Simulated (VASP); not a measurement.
# Mo2H5 (F-43m) in VASP: notebook

Runs on Mo2H5. Level: PBE. Tasks: single point, relaxation of cell and atoms.

Everything below comes from runs of VASP 6.6.1. Logs are shortened: lines on timing, memory, paths and dates and some standing lists are left out, and cuts for length are marked.

## Step 1: The cell of the first run

The structure is cubic, space group F-43m (No. 216). Conventional cell: a = 5.820 Å, b = 5.820 Å, c = 5.820 Å, α = 90.00°, β = 90.00°, γ = 90.00°. H (site symmetry 3m) has 1 H at 1.29 Å within 1.7 Å. Within 1.7 Å of H (site symmetry -43m) lie 4 H at 1.29 Å. Within 3.2 Å of Mo (site symmetry -43m) lie 18 H at 2.41 to 2.91 Å and 4 Mo at 2.52 Å. Mo (site symmetry -43m) has 16 H at 2.42 to 2.52 Å and 4 Mo at 2.52 Å within 3.2 Å.

The cell was generated, and may not be a known phase.

## Step 2: Single point, PBE, collinear spin

The input, INCAR:

```
PREC     = Accurate       # precision mode
ENCUT    = 500            # plane-wave cutoff, eV
EDIFF    = 1E-6           # SCF threshold, eV
ISMEAR   = 0              # smearing method
SIGMA    = 0.1            # smearing width, eV
LREAL    = False          # projectors in reciprocal space
LASPH    = True           # aspherical terms in the spheres
NELM     = 200            # most SCF steps
ALGO     = Normal         # electronic algorithm
ISIF     = 2              # what is computed and relaxed
LWAVE    = False          # write WAVECAR
LCHARG   = False          # write CHGCAR
ISPIN    = 2              # spin polarisation
MAGMOM   = 0 0 0 0 0 1 1  # initial moments
LORBIT   = 11             # projections on sites
LMAXMIX  = 4              # l up to which the mixer works
GGA      = PE             # functional
NBANDS   = 30             # bands
GGA_COMPAT= False
```

The input, KPOINTS:

```
regular mesh
0
Gamma
  6 6 6
```

The input, POSCAR:

```
Mo2H5
1.0
    0.0000000000      2.9097522122      2.9097522122
    2.9097522122      0.0000000000      2.9097522122
    2.9097522122      2.9097522122      0.0000000000
H Mo
5 2
Direct
    0.1151970601      0.6282676466      0.6282676466
    0.6282676466      0.1151970601      0.6282676466
    0.6282676466      0.6282676466      0.1151970601
    0.6282676466      0.6282676466      0.6282676466
    0.5000000000      0.5000000000      0.5000000000
    0.0000000000      0.0000000000      0.0000000000
    0.2500000000      0.2500000000      0.2500000000
```

Potentials or basis: VASP PAW PBE potentials, release 64 (H, Mo_sv).

Run with:

```console
$ cat potpaw_PBE.64/H/POTCAR potpaw_PBE.64/Mo_sv/POTCAR > POTCAR
$ mpirun -np 1 vasp_std > vasp.out
```

OUTCAR:

```text
PREC = Accurate
   ENCUT = 500
   EDIFF = 1E-6
   ISMEAR = 0
   LREAL = False
   LASPH = True
   NELM = 200
   ISIF = 2
   ISPIN = 2
   LORBIT = 11
   GGA = PE

 ion  position               nearest neighbor table
   1  0.115  0.628  0.628-
   2  0.628  0.115  0.628-
   3  0.628  0.628  0.115-
   4  0.628  0.628  0.628-
   5  0.500  0.500  0.500-
   6  0.000  0.000  0.000-   7 2.52   7 2.52   7 2.52   7 2.52
   7  0.250  0.250  0.250-   6 2.52   6 2.52   6 2.52   6 2.52

  LATTYP: Found a face centered cubic cell.
 ALAT       =     5.8195044244

  Lattice vectors:

 A1 = (   0.0000000000,   2.9097522122,   2.9097522122)
 A2 = (   2.9097522122,   0.0000000000,   2.9097522122)
 A3 = (   2.9097522122,   2.9097522122,   0.0000000000)

Analysis of symmetry for initial positions (statically):
=====================================================================
 Subroutine PRICEL returns:
 Original cell was already a primitive cell.

 Routine SETGRP: Setting up the symmetry group for a
 face centered cubic supercell.

 Subroutine GETGRP returns: Found 24 space group operations
 (whereof 24 operations were pure point group operations)
 out of a pool of 48 trial point group operations.

The static configuration has the point symmetry T_d .

Analysis of symmetry for dynamics (positions and initial velocities):
=====================================================================
 Subroutine PRICEL returns:
 Original cell was already a primitive cell.

 Routine SETGRP: Setting up the symmetry group for a
 face centered cubic supercell.

 Subroutine GETGRP returns: Found 24 space group operations
 (whereof 24 operations were pure point group operations)
 out of a pool of 48 trial point group operations.

The dynamic configuration has the point symmetry T_d .

Analysis of structural, dynamic, and magnetic symmetry:
=====================================================================
 Subroutine PRICEL returns:
 Original cell was already a primitive cell.

 Routine SETGRP: Setting up the symmetry group for a
 face centered cubic supercell.

 Subroutine GETGRP returns: Found 24 space group operations
 (whereof 24 operations were pure point group operations)
 out of a pool of 48 trial point group operations.

The overall configuration has the point symmetry T_d .

 Subroutine INISYM returns: Found 24 space group operations
 (whereof 24 operations are pure point group operations),
[... 134 lines left out ...]

 number of electron      33.0000009 magnetization      -0.0034025

 number of electron      33.0000009 magnetization       0.0000082

 Free energy of the ion-electron system (eV)
  ---------------------------------------------------
  ext. energy  EPLUGINS =         0.00000000
  ---------------------------------------------------
  free energy    TOTEN  =       -32.57061017 eV

  energy without entropy =      -32.55578243  energy(sigma->0) =      -32.56319630

 E-fermi :   8.6244     XC(G=0): -12.1709

 val. band max:        8.4335291311   @ k =  -0.3333   0.1667   0.0000
 cond. band min:       8.6487695339   @ k =   0.5000   0.1667   0.0000
 fundamental gap:      0.2152404028
 Fermi energy:         8.6244306554

 spin component 1

 k-point     1 :       0.0000    0.0000    0.0000
  band No.  band energies     occupation
      1     -52.2103      1.00000
      2     -51.6689      1.00000
      3     -26.5853      1.00000
      4     -26.5853      1.00000
      5     -26.5853      1.00000
      6     -25.6595      1.00000
[... 485 lines left out ...]
     27      20.6805      0.00000
     28      22.9275      0.00000
 Fermi energy:         8.6244306554

 spin component 2

 k-point     1 :       0.0000    0.0000    0.0000
  band No.  band energies     occupation
      1     -52.2103      1.00000
      2     -51.6689      1.00000
      3     -26.5853      1.00000
      4     -26.5853      1.00000
      5     -26.5853      1.00000
      6     -25.6595      1.00000
[... 485 lines left out ...]
     27      20.6804      0.00000
     28      22.9275      0.00000
 [bands above 28 left out]

------------------------ aborting loop because EDIFF is reached ----------------------------------------

  FORCE on cell =-STRESS in cart. coord.  units (eV):
  Direction    XX          YY          ZZ          XY          YZ          ZX
  --------------------------------------------------------------------------------------
  -------------------------------------------------------------------------------------
  Total        0.1104508      0.1104508      0.1104508     -0.0000000     -0.0000000      0.0000000
  in kB        3.5915458      3.5915458      3.5915458     -0.0000000     -0.0000000      0.0000000
  external PRESSURE =       3.5915458 kB  Pullay stress =       0.0000000 kB

 VOLUME and BASIS-vectors are now :
 -----------------------------------------------------------------------------
  energy-cutoff  :      500.00
  volume of cell :       49.27
      direct lattice vectors                 reciprocal lattice vectors
     0.000000000  2.909752212  2.909752212    -0.171835938  0.171835938  0.171835938
     2.909752212  0.000000000  2.909752212     0.171835938 -0.171835938  0.171835938
     2.909752212  2.909752212  0.000000000     0.171835938  0.171835938 -0.171835938

 POSITION                                       TOTAL-FORCE (eV/Angst)
 -----------------------------------------------------------------------------------
      3.65621      2.16330      2.16330        -0.000026      0.000026      0.000026
      2.16330      3.65621      2.16330         0.000026     -0.000026      0.000026
      2.16330      2.16330      3.65621         0.000026      0.000026     -0.000026
      3.65621      3.65621      3.65621        -0.000026     -0.000026     -0.000026
      2.90975      2.90975      2.90975         0.000000      0.000000      0.000000
      0.00000      0.00000      0.00000         0.000000      0.000000      0.000000
      1.45488      1.45488      1.45488         0.000000      0.000000      0.000000
 -----------------------------------------------------------------------------------
    total drift:                               -0.000000     -0.000000     -0.000000

  FREE ENERGIE OF THE ION-ELECTRON SYSTEM (eV)
  ---------------------------------------------------
  free  energy   TOTEN  =       -32.5706101684 eV

  energy  without entropy=      -32.5557824343  energy(sigma->0) =      -32.56319630

 total charge

# of ion       s       p       d       tot
------------------------------------------
    1        0.443   0.019   0.000   0.462
    2        0.443   0.019   0.000   0.462
    3        0.443   0.019   0.000   0.462
    4        0.443   0.019   0.000   0.462
    5        0.381   0.040   0.000   0.420
    6        2.345   6.122   4.193  12.660
    7        2.333   6.129   4.202  12.664
--------------------------------------------------
tot          6.831  12.369   8.395  27.594

 magnetization (x)

# of ion       s       p       d       tot
------------------------------------------
    1       -0.000   0.000   0.000  -0.000
    2       -0.000   0.000   0.000  -0.000
    3       -0.000   0.000   0.000  -0.000
    4       -0.000   0.000   0.000  -0.000
    5       -0.000  -0.000   0.000  -0.000
    6       -0.000  -0.000  -0.000  -0.000
    7       -0.000  -0.000   0.000   0.000
--------------------------------------------------
tot         -0.000  -0.000   0.000  -0.000
```

Run time: 47 s. Hardware: 1 thread of Intel Xeon (Emerald Rapids), shared host; peak memory 0.2 GiB.

Results:

* Free energy: -32.5706 eV
* Pressure: 0.4 GPa
* Net moment: 0.00 μB per cell
* Valence electrons inside the program's atomic spheres: H 0.46, 0.42 (each value once); Mo 12.66

Levels at points of the mesh, in eV from the Fermi level:
Spin up:
| k point | band 15 | band 16 | band 17 | band 18 | band 19 | band 20 |
| --- | --- | --- | --- | --- | --- | --- |
| (0.00, 0.00, 0.00) | -0.23 | -0.23 | -0.23 | -0.22 | 1.79 | 1.79 |
| (0.50, 0.00, 0.00) | -1.67 | 0.69 | 1.16 | 1.16 | 2.33 | 2.33 |
| (0.50, 0.50, 0.00) | -1.55 | -1.55 | -0.26 | -0.26 | 0.83 | 2.42 |
Spin down:
```tsv
k point	band 14	band 15	band 16	band 17	band 18	band 19	band 20	band 21
(0.00, 0.00, 0.00)	-3.03	-0.23	-0.23	-0.23	-0.22	1.79	1.79	1.79
(0.50, 0.00, 0.00)	-2.21	-1.67	0.69	1.16	1.16	2.33	2.33	3.15
(0.50, 0.50, 0.00)	-2.05	-1.55	-1.55	-0.26	-0.26	0.83	2.42	2.81
```

## Step 3: Relaxation of cell and atoms, PBE

This run uses another cell than the first one, of 10.06 Å³/atom.

The input, INCAR:

```
SYSTEM = Mo2H5
PREC     = Accurate       ! precision mode
ENCUT    = 500            ! plane-wave cutoff, eV
EDIFF    = 1E-7           ! SCF threshold, eV
ISMEAR   = 0              ! smearing method
SIGMA    = 0.1            ! smearing width, eV
LREAL    = .FALSE.        ! projectors in reciprocal space
LASPH    = .TRUE.         ! aspherical terms in the spheres
NELM     = 120            ! most SCF steps
ALGO     = Normal         ! electronic algorithm
ISIF     = 3              ! what is computed and relaxed
LWAVE    = .FALSE.        ! write WAVECAR
LCHARG   = .FALSE.        ! write CHGCAR
GGA      = PE             ! functional
IBRION   = 2              ! ionic algorithm
NSW      = 90             ! ionic steps
EDIFFG   = -0.04          ! ionic threshold
GGA_COMPAT= .FALSE.      
NELMIN   = 4
```

The input, KPOINTS:

```
Automatic mesh
0
G
  4 4 4
  0 0 0
```

The input, POSCAR:

```
Mo2H5
1.0
    0.0000000000      3.2779836500      3.2779836500
    3.2779836500      0.0000000000      3.2779836500
    3.2779836500      3.2779836500      0.0000000000
H Mo
5 2
Direct
    0.6899677800      0.6899677800      0.6899677800
    0.6899677800      0.6899677800      0.9300966600
    0.6899677800      0.9300966600      0.6899677800
    0.9300966600      0.6899677800      0.6899677800
    0.5000000000      0.5000000000      0.5000000000
    0.0000000000      0.0000000000      0.0000000000
    0.2500000000      0.2500000000      0.2500000000
```

Potentials or basis: VASP PAW PBE potentials, release 64 (H, Mo_sv).

Run with:

```console
$ cat potpaw_PBE.64/H/POTCAR potpaw_PBE.64/Mo_sv/POTCAR > POTCAR
$ mpirun -np 1 vasp_std > vasp.out
```

Run time: 4.5 min. Hardware: 1 thread of Intel Xeon (Emerald Rapids), shared host; peak memory 0.21 GiB.

The run converged. Its results:

```yaml
Free_energy: -32.5672 eV
Relaxed_volume: 7.05 Å³/atom
Relaxed_cell: a = 4.118 Å, b = 4.118 Å, c = 4.118 Å, α = 60.00°, β = 60.00°, γ = 60.00°
Space_group_after_relaxing_to_0.1_Å: F-43m (No. 216)
Energy_gained_by_relaxing: 655.6 meV/atom
Ionic_steps: 11
Pressure_after_relaxing: -0.1 GPa
Largest_force_after_relaxing: 0.015 eV/Å
Band_gap_on_the_k_mesh: zero (an odd number of electrons rules out a gap without spin polarisation)
```

Forces in eV/Å, atoms in the order of the input:
```
H    0.009  0.009  0.009
H   -0.009 -0.009  0.009
H   -0.009  0.009 -0.009
H    0.009 -0.009 -0.009
H    0.000  0.000  0.000
Mo   0.000  0.000  0.000
Mo   0.000  0.000  0.000
```

The path:
| step | energy change (eV) | largest force (eV/Å) | pressure (GPa) | volume (Å³) |
| --- | --- | --- | --- | --- |
| 1 | 0.0000 | 2.2033 | -21.59 | 70.45 |
| 2 | -2.2867 | 1.6947 | -12.96 | 57.50 |
| 3 | -3.0710 | 1.7509 | 9.07 | 47.92 |
| 4 | -3.0683 | 1.7624 | 14.22 | 46.59 |
| 5 | -3.9180 | 1.0619 | 6.33 | 47.39 |
| 6 | -4.5505 | 0.2791 | 1.89 | 48.58 |
| 7 | -4.5840 | 0.1056 | 1.47 | 49.01 |
| 8 | -4.5871 | 0.0065 | 1.52 | 48.91 |
| 9 | -4.5866 | 0.0512 | 1.49 | 48.95 |
| 10 | -4.5878 | 0.0099 | -1.23 | 49.70 |
| 11 | -4.5890 | 0.0154 | -0.10 | 49.38 |

Final structure:
```cif
data_structure
_symmetry_space_group_name_H-M 'P 1'
_symmetry_Int_Tables_number 1
_cell_length_a 4.1181
_cell_length_b 4.1181
_cell_length_c 4.1181
_cell_angle_alpha 60.000
_cell_angle_beta 60.000
_cell_angle_gamma 60.000
_cell_volume 49.38
loop_
_atom_site_label
_atom_site_type_symbol
_atom_site_fract_x
_atom_site_fract_y
_atom_site_fract_z
_atom_site_occupancy
H1 H 0.62804 0.62804 0.62804 1
H2 H 0.62804 0.62804 0.11587 1
H3 H 0.62804 0.11587 0.62804 1
H4 H 0.11587 0.62804 0.62804 1
H5 H 0.50000 0.50000 0.50000 1
Mo1 Mo 0.00000 0.00000 0.00000 1
Mo2 Mo 0.25000 0.25000 0.25000 1
```

Levels at points of the mesh, in eV from the Fermi level:
```tsv
k point	band 14	band 15	band 16	band 17	band 18	band 19	band 20
(0.00, 0.00, 0.00)	-2.86	-0.08	-0.07	-0.07	-0.07	1.93	1.93
(0.50, 0.00, 0.00)	-2.05	-1.51	0.84	1.31	1.31	2.48	2.48
(0.50, 0.50, 0.00)	-1.89	-1.40	-1.40	-0.10	-0.10	0.98	2.57
```

Caveat: the k points lie up to 0.47 Å⁻¹ apart in the final cell, too coarse for converged energies and pressures of a metal; the volume moved by over 15 % at a fixed basis, so the end points are rough; an odd number of electrons without spin polarisation forces a metal; a magnetic or distorted state may lie lower.

## Step 4: Single point, PBE

The input, INCAR:

```
SYSTEM = Mo2H5
ALGO = Normal
EDIFF = 1E-6
ENCUT = 500
GGA = PE
GGA_COMPAT = .False.
ISIF = 2
ISMEAR = 0
LASPH = .True.
LCHARG = .False.
LREAL = .False.
LWAVE = .False.
NBANDS = 26
NELM = 120
PREC = Accurate
SIGMA = 0.1
```

The input, KPOINTS:

```
k-points
0
Gamma
  6 6 6
  0 0 0
```

The input, POSCAR:

```
Mo2H5
1.0
    0.0000000000      2.9097522122      2.9097522122
    2.9097522122      0.0000000000      2.9097522122
    2.9097522122      2.9097522122      0.0000000000
H Mo
5 2
Direct
    0.3717323534      0.8848029399      0.3717323534
    0.3717323534      0.3717323534      0.3717323534
    0.8848029399      0.3717323534      0.3717323534
    0.3717323534      0.3717323534      0.8848029399
    0.5000000000      0.5000000000      0.5000000000
    0.0000000000      0.0000000000      0.0000000000
    0.7500000000      0.7500000000      0.7500000000
```

Run with:

```console
$ cat potpaw_PBE.64/H/POTCAR potpaw_PBE.64/Mo_sv/POTCAR > POTCAR
$ mpirun -np 1 vasp_std > vasp.out
```

It took 26 s on 1 thread of Intel Xeon 8481C, shared host; peak memory 0.17 GiB.

The run converged. Its results:

- Free energy: -32.5706 eV
- Pressure: 0.4 GPa
- Band gap on the k mesh: zero (an odd number of electrons rules out a gap without spin polarisation)

Levels at points of the mesh, in eV from the Fermi level:
| k point | band 13 | band 14 | band 15 | band 16 | band 17 | band 18 | band 19 | band 20 | band 21 | band 22 |
| --- | --- | --- | --- | --- | --- | --- | --- | --- | --- | --- |
| (0.00, 0.00, 0.00) | -3.03 | -3.03 | -0.23 | -0.23 | -0.23 | -0.22 | 1.79 | 1.79 | 1.79 | 3.46 |
| (0.50, 0.00, 0.00) | -2.21 | -2.21 | -1.67 | 0.69 | 1.16 | 1.16 | 2.33 | 2.33 | 3.15 | 3.31 |
| (0.50, 0.50, 0.00) | -2.10 | -2.05 | -1.55 | -1.55 | -0.26 | -0.26 | 0.83 | 2.42 | 2.81 | 2.81 |

Caveat: an odd number of electrons without spin polarisation forces a metal; a magnetic or distorted state may lie lower.

## Step 5: The runs side by side

```tsv
task	spin	cell	k mesh	gap on the mesh (eV)	pressure (GPa)
single point	collinear	a = 4.115 Å, angles 60.0°, 7 atoms, atomic positions A	6 × 6 × 6	none	0.4
relaxation of cell and atoms	off	relaxed from a = 4.636 Å, angles 60.0°, 7 atoms, atomic positions B	4 × 4 × 4	none	-0.1
single point	off	a = 4.115 Å, angles 60.0°, 7 atoms, atomic positions A	6 × 6 × 6	none	0.4
```

Alike in all rows: level PBE; potentials or basis VASP PAW PBE potentials, release 64 (H, Mo_sv); cutoff (eV) 500; smearing gaussian 0.1 eV.

Caveats: some runs use coarse meshes; an odd number of electrons without spin polarisation forces a metal (at least some runs); a magnetic or distorted state may lie lower (at least some runs); the volume moved by over 15 % at a fixed basis, so the end points are rough (at least some runs).

Total energies depend on the potentials used, so only differences within one code and one set of settings carry meaning.

The gap in the log of VASP goes by the Fermi energy; the results here count the filled bands.